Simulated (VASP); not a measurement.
Set up this calculation in VASP 6.6.1, as the native input.

```
Task                   : single point
Functional             : PBE
Potentials or basis    : VASP PAW PBE potentials, release 64 (In_d, Te, O)
Cutoff                 : 600 eV
k mesh                 : 3 × 3 × 2
Occupations            : gaussian, width 0.15 eV
Spin                   : no spin polarisation
Dipole correction      : no
Further INCAR settings : ALGO = Normal; EDIFF = 1e-06; NBANDS = 30
```

The structure of In2Te2O lies in POSCAR:

```
In2Te2O
1.0
    4.2091545709      0.0000000000      0.0000000000
    0.0000000000      4.2091545709      0.0000000000
    0.0000000000      0.0000000000      8.0138645143
In Te O
2 2 1
Direct
    0.0000000000      0.5000000000      0.7649338641
    0.5000000000      0.0000000000      0.7649338641
    0.5000000000      0.5000000000      0.3930624176
    0.0000000000      0.0000000000      0.2893636870
    0.5000000000      0.5000000000      0.8963678972
```

The cell was generated, and may not be a known phase.

These files were run (other wordings do the same):

INCAR

```
ALGO = Normal
EDIFF = 1E-6
ENCUT = 600
GGA = PE
GGA_COMPAT = F
ISIF = 2
ISMEAR = 0
LASPH = T
LCHARG = F
LREAL = F
LWAVE = F
NBANDS = 30
NELM = 120
PREC = Accurate
SIGMA = 0.15
```

KPOINTS

```
k-points
0
Gamma
  3 3 2
```

Potentials or basis: VASP PAW PBE potentials, release 64 (In_d, Te, O).

Launch:

```bash
$ cat potpaw_PBE.64/In_d/POTCAR potpaw_PBE.64/Te/POTCAR potpaw_PBE.64/O/POTCAR > POTCAR
$ mpirun -np 1 vasp_std > vasp.out
```

Results of the run:

```yaml
Pressure: 0.0 GPa
Largest_force: 0.073 eV/Å
Band_gap_on_the_k_mesh: zero (bands 22 and 23 overlap by 0.85 eV)
```

Caveat: the k points lie up to 0.50 Å⁻¹ apart, too coarse for converged energies and pressures of a metal; spin-orbit coupling is left out, which moves the levels of the heavy elements.

It took 69 s on 1 thread of Intel Xeon 8481C, with other jobs on the host, peak memory 0.29 GiB.
